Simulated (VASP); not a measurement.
Mg2O5:

```
Mg O
1.0
     0.00000    3.57817    3.57817
     3.57817    0.00000    3.57817
     3.57817    3.57817    0.00000
Mg O
2 5
Direct
  0.25000 0.25000 0.25000
  0.00000 0.00000 0.00000
  0.83183 0.83183 0.83183
  0.83183 0.83183 0.50450
  0.83183 0.50450 0.83183
  0.50450 0.83183 0.83183
  0.50000 0.50000 0.50000
```

The cell was generated, and may not be a known phase.

| Quantity | Value |
| --- | --- |
| Program | VASP 6.6.1 |
| Task | relaxation of cell and atoms |
| Functional | PBE |
| Potentials or basis | VASP PAW PBE potentials, release 64 (Mg, O) |
| Cutoff | 600 eV |
| k mesh | 4 × 4 × 4 |
| Occupations | gaussian, width 0.2 eV |
| Spin | no spin polarisation |

At the start: pressure 13.3 GPa; volume 13.09 Å³/atom.

Q: How do energy, volume and symmetry change on relaxing?

A: Over 8 steps the energy falls by 554.9 meV/atom and the volume is 13.19 Å³/atom (+0.8 %); space group F-43m (No. 216, to 0.1 Å) before and after.

Step by step:
| step | energy change (eV) | largest force (eV/Å) | pressure (GPa) | volume (Å³) |
| --- | --- | --- | --- | --- |
| 1 | 0.0000 | 9.7106 | 13.28 | 91.62 |
| 2 | -1.4678 | 5.0601 | 6.06 | 106.77 |
| 3 | -3.8011 | 0.0224 | -3.89 | 98.78 |
| 4 | -3.8033 | 0.1234 | -3.89 | 98.63 |
| 5 | -3.8037 | 0.2234 | -3.88 | 98.49 |
| 6 | -3.8738 | 0.1703 | -1.21 | 94.27 |
| 7 | -3.8765 | 0.2733 | -0.50 | 93.32 |
| 8 | -3.8840 | 0.0095 | -0.02 | 92.35 |

Final structure:
```yaml
crystal:
  lattice:
    - [0.00000, 3.58756, 3.58756]
    - [3.58756, 0.00000, 3.58756]
    - [3.58756, 3.58756, 0.00000]
  atoms:
    - { symbol: Mg, position: [0.25000, 0.25000, 0.25000] }
    - { symbol: Mg, position: [0.00000, 0.00000, 0.00000] }
    - { symbol: O, position: [0.85064, 0.85064, 0.85064] }
    - { symbol: O, position: [0.85064, 0.85064, 0.44807] }
    - { symbol: O, position: [0.85064, 0.44807, 0.85064] }
    - { symbol: O, position: [0.44807, 0.85064, 0.85064] }
    - { symbol: O, position: [0.50000, 0.50000, 0.50000] }
```

Caveat: the k points lie up to 0.38 Å⁻¹ apart in the final cell.

Time and hardware: the PBE cell relaxation behind this (7 atoms in its input) took 3.3 min on one MPI rank of Intel Xeon 8481C. Command: `mpirun -np 1 vasp_std > vasp.out`. The host was shared, so the time is rough.
